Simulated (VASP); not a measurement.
# Ta2Ti (Pn-3m) in VASP: single point with PBE

Aim: the single point of Ta2Ti with PBE.

All numbers are computed with VASP 6.6.1; they aren't measurements. Logs are shortened: lines on timing, memory, paths and dates and some standing lists are left out, and cuts for length are marked.

## (1) The cell of the first run

The structure is cubic, space group Pn-3m (No. 224). The conventional cell has a = 5.333 Å, b = 5.333 Å, c = 5.333 Å, α = 90.00°, β = 90.00°, γ = 90.00°. Within 3.1 Å of Ti (site symmetry -43m) lie 4 Ta at 2.31 Å. Ta (site symmetry -3m) has 2 Ti at 2.31 Å within 3.1 Å.

## (2) Single point, PBE

The input, INCAR:

```
ALGO = All
EDIFF = 1E-6
ENCUT = 550
GGA = PE
GGA_COMPAT = False
ISEARCH = 1
ISIF = 2
ISMEAR = 0
KPAR = 4
LASPH = True
LCHARG = False
LREAL = False
LWAVE = False
NBANDS = 43
NELM = 300
PREC = Accurate
SIGMA = 0.1
```

The input, KPOINTS:

```
k-points
0
Gamma
  4 4 4
```

The input, POSCAR:

```
Ta2Ti
1.0
    5.3327504272      0.0000000000      0.0000000000
    0.0000000000      5.3327504272      0.0000000000
    0.0000000000      0.0000000000      5.3327504272
Ti Ta
2 4
Direct
    0.0000000000      0.0000000000      0.0000000000
    0.5000000000      0.5000000000      0.5000000000
    0.2500000000      0.2500000000      0.2500000000
    0.2500000000      0.7500000000      0.7500000000
    0.7500000000      0.7500000000      0.2500000000
    0.7500000000      0.2500000000      0.7500000000
```

Potentials or basis: VASP PAW PBE potentials, release 64 (Ti_sv, Ta_pv).

Run with:

```console
$ cat potpaw_PBE.64/Ti_sv/POTCAR potpaw_PBE.64/Ta_pv/POTCAR > POTCAR
$ mpirun -np 4 vasp_std > vasp.out
```

OUTCAR:

```text
EDIFF = 1E-6
   ENCUT = 550
   GGA = PE
   ISIF = 2
   ISMEAR = 0
   LASPH = True
   LREAL = False
   NELM = 300
   PREC = Accurate

 ion  position               nearest neighbor table
   1  0.000  0.000  0.000-   3 2.31   4 2.31   5 2.31   6 2.31
   2  0.500  0.500  0.500-   3 2.31   4 2.31   5 2.31   6 2.31
   3  0.250  0.250  0.250-   1 2.31   2 2.31
   4  0.250  0.750  0.750-   1 2.31   2 2.31
   5  0.750  0.750  0.250-   1 2.31   2 2.31
   6  0.750  0.250  0.750-   1 2.31   2 2.31

  LATTYP: Found a simple cubic cell.
 ALAT       =     5.3327504272

  Lattice vectors:

 A1 = (   5.3327504272,   0.0000000000,   0.0000000000)
 A2 = (   0.0000000000,   5.3327504272,   0.0000000000)
 A3 = (   0.0000000000,   0.0000000000,   5.3327504272)

Analysis of symmetry for initial positions (statically):
=====================================================================
 Subroutine PRICEL returns:
 Original cell was already a primitive cell.

 Routine SETGRP: Setting up the symmetry group for a
 simple cubic supercell.

 Subroutine GETGRP returns: Found 48 space group operations
 (whereof 24 operations were pure point group operations)
 out of a pool of 48 trial point group operations.

The static configuration has the point symmetry T_d .
 The point group associated with its full space group is O_h .

Analysis of symmetry for dynamics (positions and initial velocities):
=====================================================================
 Subroutine PRICEL returns:
 Original cell was already a primitive cell.

 Routine SETGRP: Setting up the symmetry group for a
 simple cubic supercell.

 Subroutine GETGRP returns: Found 48 space group operations
 (whereof 24 operations were pure point group operations)
 out of a pool of 48 trial point group operations.

The dynamic configuration has the point symmetry T_d .
 The point group associated with its full space group is O_h .

 Subroutine INISYM returns: Found 48 space group operations
 (whereof 24 operations are pure point group operations),
 and found     1 'primitive' translations

----------------------------------------------------------------------------------------

                                     Primitive cell

  volume of cell :     151.6540

  direct lattice vectors                    reciprocal lattice vectors
     5.332750427  0.000000000  0.000000000     0.187520495  0.000000000  0.000000000
     0.000000000  5.332750427  0.000000000     0.000000000  0.187520495  0.000000000
     0.000000000  0.000000000  5.332750427     0.000000000  0.000000000  0.187520495

  length of vectors
     5.332750427  5.332750427  5.332750427     0.187520495  0.187520495  0.187520495

  position of ions in fractional coordinates (direct lattice)
     0.000000000  0.000000000  0.000000000
     0.500000000  0.500000000  0.500000000
     0.250000000  0.250000000  0.250000000
     0.250000000  0.750000000  0.750000000
     0.750000000  0.750000000  0.250000000
     0.750000000  0.250000000  0.750000000

  ion indices of the primitive-cell ions
   primitive index   ion index
                 1           1
                 2           2
                 3           3
                 4           4
                 5           5
                 6           6

----------------------------------------------------------------------------------------

 KPOINTS: k-points

Automatic generation of k-mesh.
 Grid dimensions read from file:
 generate k-points for:    4    4    4

 Generating k-lattice:

  Cartesian coordinates                     Fractional coordinates (reciprocal lattice)
     0.046880124  0.000000000  0.000000000     0.250000000  0.000000000  0.000000000
     0.000000000  0.046880124  0.000000000     0.000000000  0.250000000  0.000000000
     0.000000000  0.000000000  0.046880124     0.000000000  0.000000000  0.250000000

  Length of vectors
     0.046880124  0.046880124  0.046880124

  Shift w.r.t. Gamma in fractional coordinates (k-lattice)
     0.000000000  0.000000000  0.000000000

 Subroutine IBZKPT returns following result:
 ===========================================

 Found     10 irreducible k-points:

 Following reciprocal coordinates:
            Coordinates               Weight
  0.000000  0.000000  0.000000      1.000000
  0.250000  0.000000  0.000000      6.000000
  0.500000  0.000000  0.000000      3.000000
  0.250000  0.250000  0.000000     12.000000
  0.500000  0.250000  0.000000     12.000000
  0.500000  0.500000  0.000000      3.000000
  0.250000  0.250000  0.250000      8.000000
  0.500000  0.250000  0.250000     12.000000
  0.500000  0.500000  0.250000      6.000000
  0.500000  0.500000  0.500000      1.000000
   k-points           NKPTS =     10   k-points in BZ     NKDIM =     10   number of bands    NBANDS=     43
   number of dos      NEDOS =    301   number of ions     NIONS =      6
   total plane-waves  NPLWV =  74088
   dimension x,y,z NGX =    42 NGY =   42 NGZ =   42
   dimension x,y,z NGXF=    84 NGYF=   84 NGZF=   84
   ions per type =               2   4
   NGX,Y,Z   is equivalent  to a cutoff of  13.09, 13.09, 13.09 a.u.
   NGXF,Y,Z  is equivalent  to a cutoff of  26.19, 26.19, 26.19 a.u.
 SYSTEM =  unknown system
   PREC   = accura    normal or accurate (medium, high low for compatibility)
   ISTART =      0    job   : 0-new  1-cont  2-samecut
   ICHARG =      2    charge: 1-file 2-atom 10-const
   ISPIN  =      1    spin polarized calculation?
   LNONCOLLINEAR =      F non collinear calculations
   LSORBIT =      F    spin-orbit coupling
   LASPH  =      T    aspherical Exc in radial PAW
   ENCUT  =  550.0 eV  40.42 Ry    6.36 a.u.  10.20 10.20 10.20*2*pi/ulx,y,z
   NELM   =    300;   NELMIN=  2; NELMDL= -5     # of ELM steps
   EDIFF  = 0.1E-05   stopping-criterion for ELM
   LREAL  =      F    real-space projection
   EDIFFG = 0.1E-04   stopping-criterion for IOM
   NSW    =      0    number of steps for IOM
   IBRION =     -1    ionic relax: 0-MD 1-quasi-New 2-CG
   NFREE  =      0    steps in history (QN), initial steepest desc. (CG)
   ISIF   =      2    stress and relaxation
   ISYM   =      2    0-nonsym 1-usesym 2-fastsym
   POTIM  = 0.5000    time-step for ionic-motion
   TEBEG  =    0.0;   TEEND  =   0.0 temperature during run
   PSTRESS=    0.0 pullay stress
   NELECT =      68.0000    total number of electrons
   NUPDOWN=      -1.0000    fix difference up-down
   EMIN   =  10.00;   EMAX   =-10.00  energy-range for DOS
   EFERMI =   0.00;   METHOD = LEGACY
   ISMEAR =     0;   SIGMA  =   0.10  broadening in eV -4-tet -1-fermi 0-gaus
   EFERMI_NEDOS =   21; number of points for ismear=-14 and -15
   IALGO  =     58    algorithm
   IMIX   =      4    mixing-type and parameters
     AMIX     =   0.40;   BMIX     =  1.00
     AMIX_MAG =   1.60;   BMIX_MAG =  1.00
  volume/ion in A,a.u.               =      25.28       170.57
  Fermi-wavevector in a.u.,A,eV,Ry     =   1.253025  2.367875 21.362135  1.570073
  Thomas-Fermi vector in A             =   2.386898
   LORBIT       =      0    0 simple, 1 ext, 2 COOP (PROOUT), +10 PAW based schemes
   GGA     = PE    functional components
   LHFCALC =     F    Hartree Fock is set to
   AEXX    =    0.0000 exact exchange contribution
   IVDW    =     0    specifies the selected vdW correction
   LEPSILON=     F    determine dielectric tensor
   LRPA    =     F    only Hartree local field effects (RPA)
 non-spin polarized calculation
 Gauss-broadening in eV      SIGMA  =   0.10
  energy-cutoff  :      550.00
  volume of cell :      151.65
 maximum number of plane-waves:      4468
 NGX is ok and might be reduce to    42

 number of electron      68.0000020 magnetization

 Free energy of the ion-electron system (eV)
  ---------------------------------------------------
  ext. energy  EPLUGINS =         0.00000000
  ---------------------------------------------------
  free energy    TOTEN  =       -46.39068354 eV

  energy without entropy =      -46.31355459  energy(sigma->0) =      -46.35211907

 E-fermi :   3.6390     XC(G=0): -10.2987

 val. band max:        3.6200738205   @ k =   0.5000   0.2500   0.0000
 cond. band min:       3.6776838306   @ k =   0.2500   0.0000   0.0000
 fundamental gap:      0.0576100101
 Fermi energy:         3.6389584248

 k-point     1 :       0.0000    0.0000    0.0000
  band No.  band energies     occupation
      1     -51.8311      2.00000
      2     -51.8078      2.00000
      3     -31.5821      2.00000
      4     -31.5821      2.00000
      5     -31.5821      2.00000
      6     -31.3277      2.00000
[... 35 lines left out ...]
     42       5.6466      0.00000
     43       5.6466      0.00000

 k-point     2 :       0.2500    0.0000    0.0000
  band No.  band energies     occupation
      1     -51.8277      2.00000
      2     -51.8112      2.00000
      3     -31.5740      2.00000
      4     -31.5740      2.00000
      5     -31.5194      2.00000
      6     -31.3224      2.00000
[... 35 lines left out ...]
     42       5.9247      0.00000
     43       6.2745      0.00000

 k-point     3 :       0.5000    0.0000    0.0000
  band No.  band energies     occupation
      1     -51.8195      2.00000
      2     -51.8195      2.00000
      3     -31.5653      2.00000
      4     -31.5653      2.00000
      5     -31.3683      2.00000
      6     -31.3683      2.00000
[... 35 lines left out ...]
     42       5.2078      0.00000
     43       6.4870      0.00000

 k-point     4 :       0.2500    0.2500    0.0000
  band No.  band energies     occupation
      1     -51.8253      2.00000
      2     -51.8136      2.00000
      3     -31.5735      2.00000
      4     -31.5687      2.00000
      5     -31.4684      2.00000
      6     -31.3204      2.00000
[... 35 lines left out ...]
     42       5.5333      0.00000
     43       5.9871      0.00000

 k-point     5 :       0.5000    0.2500    0.0000
  band No.  band energies     occupation
      1     -51.8195      2.00000
      2     -51.8195      2.00000
      3     -31.5653      2.00000
      4     -31.5653      2.00000
      5     -31.3676      2.00000
      6     -31.3676      2.00000
[... 35 lines left out ...]
     42       5.6467      0.00000
     43       5.8086      0.00000

 k-point     6 :       0.5000    0.5000    0.0000
  band No.  band energies     occupation
      1     -51.8195      2.00000
      2     -51.8195      2.00000
      3     -31.5648      2.00000
      4     -31.5648      2.00000
      5     -31.3713      2.00000
      6     -31.3713      2.00000
[... 35 lines left out ...]
     42       5.2489      0.00000
     43       5.4370      0.00000

 k-point     7 :       0.2500    0.2500    0.2500
  band No.  band energies     occupation
      1     -51.8253      2.00000
      2     -51.8136      2.00000
      3     -31.5761      2.00000
      4     -31.5761      2.00000
      5     -31.4492      2.00000
      6     -31.3315      2.00000
[... 35 lines left out ...]
     42       5.5169      0.00000
     43       5.5409      0.00000

 k-point     8 :       0.5000    0.2500    0.2500
  band No.  band energies     occupation
      1     -51.8254      2.00000
      2     -51.8136      2.00000
      3     -31.5787      2.00000
      4     -31.5703      2.00000
      5     -31.4698      2.00000
      6     -31.3222      2.00000
[... 35 lines left out ...]
     42       5.6326      0.00000
     43       6.1666      0.00000

 k-point     9 :       0.5000    0.5000    0.2500
  band No.  band energies     occupation
      1     -51.8278      2.00000
      2     -51.8111      2.00000
      3     -31.5789      2.00000
      4     -31.5789      2.00000
      5     -31.5281      2.00000
      6     -31.3086      2.00000
[... 35 lines left out ...]
     42       5.4887      0.00000
     43       5.5625      0.00000

 k-point    10 :       0.5000    0.5000    0.5000
  band No.  band energies     occupation
      1     -51.8312      2.00000
      2     -51.8077      2.00000
      3     -31.5915      2.00000
      4     -31.5915      2.00000
      5     -31.5915      2.00000
      6     -31.2998      2.00000
[... 35 lines left out ...]
     42       5.9616      0.00000
     43       6.2708      0.00000

------------------------ aborting loop because EDIFF is reached ----------------------------------------

  FORCE on cell =-STRESS in cart. coord.  units (eV):
  Direction    XX          YY          ZZ          XY          YZ          ZX
  --------------------------------------------------------------------------------------
  -------------------------------------------------------------------------------------
  Total        0.2289676      0.2289676      0.2289676      0.0000000     -0.0000000     -0.0000000
  in kB        2.4189719      2.4189719      2.4189719      0.0000000     -0.0000000     -0.0000000
  external PRESSURE =       2.4189719 kB  Pullay stress =       0.0000000 kB

 VOLUME and BASIS-vectors are now :
 -----------------------------------------------------------------------------
  energy-cutoff  :      550.00
  volume of cell :      151.65
      direct lattice vectors                 reciprocal lattice vectors
     5.332750427  0.000000000  0.000000000     0.187520495  0.000000000  0.000000000
     0.000000000  5.332750427  0.000000000     0.000000000  0.187520495  0.000000000
     0.000000000  0.000000000  5.332750427     0.000000000  0.000000000  0.187520495

 POSITION                                       TOTAL-FORCE (eV/Angst)
 -----------------------------------------------------------------------------------
      0.00000      0.00000      0.00000        -0.000000      0.000000      0.000000
      2.66638      2.66638      2.66638        -0.000000     -0.000000      0.000000
      1.33319      1.33319      1.33319         0.000000      0.000000     -0.000000
      1.33319      3.99956      3.99956        -0.000000     -0.000000      0.000000
      3.99956      3.99956      1.33319        -0.000000      0.000000      0.000000
      3.99956      1.33319      3.99956         0.000000      0.000000     -0.000000
 -----------------------------------------------------------------------------------
    total drift:                                0.000000      0.000000     -0.000000

  FREE ENERGIE OF THE ION-ELECTRON SYSTEM (eV)
  ---------------------------------------------------
  free  energy   TOTEN  =       -46.3906835427 eV

  energy  without entropy=      -46.3135506611  energy(sigma->0) =      -46.35211710
```

Run time: 47 s. Hardware: 4 MPI ranks of Intel Xeon 6975P-C (Granite Rapids), shared host; peak memory 0.33 GiB.

What came out:

```
Free energy            : -46.3907 eV
Pressure               : 0.2 GPa
Band gap on the k mesh : zero (bands 34 and 35 overlap by 0.47 eV)
```

Caveat: spin-orbit coupling is left out, which moves the levels of the heavy elements.

The gap in the log of VASP goes by the Fermi energy; the results here count the filled bands.